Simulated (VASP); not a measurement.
A run of VASP 6.6.1 is set up as follows.

INCAR

```
SYSTEM = TiAl
  ALGO = Fast
  EDIFF = 1E-6
  ENCUT = 520
  ISIF = 2
  ISMEAR = 0
  LASPH = .TRUE.
  LCHARG = .FALSE.
  LREAL = .FALSE.
  LWAVE = .FALSE.
  NBANDS = 14
  NELM = 80
  PREC = Accurate
  SIGMA = 0.15
```

File KPOINTS:

```
k-points
0
G
  16 16 16
  0 0 0
```

Contents of POSCAR:

```
TiAl
1.0
    3.2140734721      0.0000000000      0.0000000000
    0.0000000000      3.2140734721      0.0000000000
    0.0000000000      0.0000000000      3.0401920973
Ti Al
1 1
Direct
    0.0000000000      0.0000000000      0.0000000000
    0.5000000000      0.5000000000      0.5000000000
```

Potentials or basis: VASP PAW LDA potentials, release 64 (Ti_sv, Al).

Run with:

```bash
$ cat potpaw_LDA.64/Ti_sv/POTCAR potpaw_LDA.64/Al/POTCAR > POTCAR
$ mpirun -np 1 vasp_std > vasp.out
```

Q: Predict the pressure.

A: -3.2 GPa.

Q: Predict the band gap on the k mesh.

A: Zero (an odd number of electrons rules out a gap without spin polarisation).

Stress tensor (GPa, compression positive):
```
-2.52  0.00  0.00
 0.00 -2.52  0.00
 0.00  0.00 -4.45
```

Caveat: the cell stands under tension.

The LDA single point behind this (2 atoms in its input) took 4.2 min of wall time on one MPI rank of Intel Xeon 8259CL. The host was shared with other jobs, which can slow a run.
